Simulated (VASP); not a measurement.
A run of VASP 6.6.1:

The input POSCAR:

```
MgNb4O10
1.0
    5.0394536741     -0.0016617149     -0.0083905673
    0.0041885155      5.6106565646      0.0148253018
    2.4433760838      1.5736886312      6.2706506460
Mg Nb O
1 4 10
Direct
    0.2370109057      0.3522023716      0.0567467198
    0.8714044253      0.2727294718      0.7410070192
    0.5938867012      0.1979711928      0.3382833004
    0.1314811539      0.7327081425      0.2719219555
    0.3992798223      0.7972594758      0.6786304554
    0.8734520221      0.3705073143      0.3939912883
    0.2462452838      0.1509903841      0.6049484449
    0.1337874600      0.6378992622      0.5903892136
    0.7431646435      0.8474987452      0.3984910064
    0.1333319082      0.7276772508      0.0005982239
    0.8936991075      0.2452168159      0.0116648910
    0.4206921291      0.5014277136      0.2288778106
    0.6562899776      0.9954383897      0.7705572209
    0.5542943638      0.4778980047      0.7792280230
    0.3379060959      0.0378144647      0.2087384271
```

File INCAR.step1:

```
ALGO = Normal
EDIFF = 1E-4
ENCUT = 520
GGA = PE
ISMEAR = 0
KPAR = 4
LASPH = T
LCHARG = F
LREAL = Auto
LWAVE = T
NBANDS = 70
NELM = 80
PREC = Accurate
SIGMA = 0.01
```

The input INCAR.step2:

```
ALGO = Normal
EDIFF = 1E-7
ENCUT = 520
ISIF = 2
ISMEAR = 0
ISTART = 1
KPAR = 4
LASPH = T
LCHARG = F
LMIXTAU = T
LREAL = Auto
LWAVE = F
METAGGA = R2SCAN
NBANDS = 70
NELM = 80
PREC = Accurate
SIGMA = 0.01
```

File KPOINTS:

```
k-points
0
Gamma
  6 6 4
```

Potentials or basis: VASP PAW PBE potentials, release 64 (Mg, Nb_sv, O).

Launch:

```console
$ cat potpaw_PBE.64/Mg/POTCAR potpaw_PBE.64/Nb_sv/POTCAR potpaw_PBE.64/O/POTCAR > POTCAR
$ cp INCAR.step1 INCAR
$ mpirun -np 4 vasp_std > vasp.out
$ cp INCAR.step2 INCAR
$ mpirun -np 4 vasp_std > vasp.out
```

Hardware: 4 MPI ranks on Oxide Virtual Turin-like Processor, on a shared host.

Problem. Estimate the wall time of this run.

Solution. Run time: 19 min on 4 MPI ranks on Oxide Virtual Turin-like Processor, with other jobs on the host, peak memory 0.67 GiB a rank. Counts: k points 76.
